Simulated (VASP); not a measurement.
Here is a VASP 6.6.1 calculation.

The input INCAR:

```
SYSTEM = Cd15S15Cl
PREC = Accurate ; ENCUT = 400
EDIFF = 1E-6 ; ISMEAR = -1
SIGMA = 0.05 ; LREAL = Auto
LASPH = .True. ; NELM = 200
ALGO = Normal ; ISIF = 2
LWAVE = .False. ; LCHARG = .True.
ISPIN = 2 ; MAGMOM = 0 0 0.429 0.429 0 0 0 0 0 0.429 0 0 0 0 0 0.429 0 0 0.429 0 0 0 0 0.429 0 0 0 0 0 0 0.429
LORBIT = 11 ; GGA = PS
LELF = .True. ; LVHAR = .True.
NBANDS = 164 ; NELECT = 279.0
ISYM = 0 ; GGA_COMPAT = .False.
```

File KPOINTS:

```
Automatic mesh
0
Gamma
  1 1 1
  0.25 0.25 0.25
```

POSCAR

```
Cd15S15Cl
1.0
    8.2470030000      0.0000000000      0.0000000000
    0.0000000000     14.2842280000      0.0000000000
    0.0000000000      0.0000000000      6.7106280000
Cd S Cl
15 15 1
Direct
    0.2542690000      0.0810820000      0.4948640000
    0.7603830000      0.0801450000      0.4967510000
    0.5081250000      0.3356240000      0.4989000000
    0.2527000000      0.5799950000      0.5178000000
    0.9945140000      0.8443080000      0.4995430000
    0.7520830000      0.5883920000      0.5219860000
    0.4991100000      0.8384090000      0.5057480000
    0.0157300000      0.1811140000      0.0024310000
    0.4798000000      0.1722290000      0.0225160000
    0.2477710000      0.4200750000      0.0049270000
    0.0242550000      0.6669140000      0.9820320000
    0.7437190000      0.4103150000      0.9808710000
    0.4770650000      0.6650700000      0.9736250000
    0.2647610000      0.9158530000      0.0200650000
    0.7407480000      0.9098140000      0.0229550000
    0.0179290000      0.1599150000      0.4086860000
    0.4956290000      0.1735380000      0.3846110000
    0.0028780000      0.6685220000      0.3781530000
    0.7317260000      0.4187350000      0.4029400000
    0.5135610000      0.6551750000      0.3752070000
    0.2286150000      0.9061140000      0.3758120000
    0.7494770000      0.9279010000      0.3691140000
    0.2515190000      0.0863590000      0.8664660000
    0.9894020000      0.3393810000      0.8760930000
    0.7582410000      0.0840600000      0.8799260000
    0.5132680000      0.3141350000      0.8819200000
    0.2426020000      0.5823910000      0.8680210000
    0.9994870000      0.8380740000      0.8761220000
    0.7547740000      0.5796440000      0.8684520000
    0.5038790000      0.8255520000      0.8779250000
    0.2575700000      0.4128020000      0.3815410000
```

Potentials or basis: VASP PAW PBE potentials, release 64 (Cd, S, Cl).

The run is started by

```bash
$ cat potpaw_PBE.64/Cd/POTCAR potpaw_PBE.64/S/POTCAR potpaw_PBE.64/Cl/POTCAR > POTCAR
$ mpirun -np 1 vasp_std > vasp.out
```

**Question.** Predict the largest force.

**Answer.** 3.049 eV/Å.

**Question.** What does it give for the net moment?

**Answer.** 0.00 μB per cell.

Forces in eV/Å, atoms in the order of the input:
```
Cd   0.575 -0.562  0.038
Cd   0.079  1.688  0.743
Cd  -0.138 -0.604  0.834
Cd   0.074  0.698 -1.620
Cd  -1.489 -1.283  0.751
Cd   0.582 -0.768 -1.313
Cd  -0.003 -0.553 -0.532
Cd  -0.508 -0.588  0.704
Cd   0.467 -2.290  0.265
Cd  -0.132 -1.082 -0.638
Cd  -2.075  0.991  0.972
Cd  -0.138  0.554  1.275
Cd   1.514 -0.557  1.060
Cd  -0.383  0.414 -1.018
Cd   0.433  0.661 -1.583
S   -1.147  0.933 -1.287
S    0.388 -0.968  0.302
S    0.201  0.007 -0.257
S    1.432  0.855 -1.254
S   -1.281  1.139 -0.586
S    2.325  1.019  0.042
S   -0.623 -1.510  0.936
S    0.076 -0.822  0.709
S    1.424  0.080 -0.241
S   -0.371 -0.219  0.336
S   -0.962  2.718 -0.991
S    0.731 -1.294  0.419
S    0.148 -0.145  0.165
S   -0.167  0.518  1.849
S   -0.168  0.886 -0.148
Cl  -0.862  0.085  0.069
```

Caveat: the k points lie up to 0.47 Å⁻¹ apart; the cell carries a net charge on a neutralising background, which shifts energy and pressure; the PAW data sets were made with another functional, which shifts forces and pressure a little.

The PBEsol single point behind this (31 atoms in its input) took 32 min of wall time on one MPI rank of Intel Xeon 8259CL. The host was shared, so the time is rough.
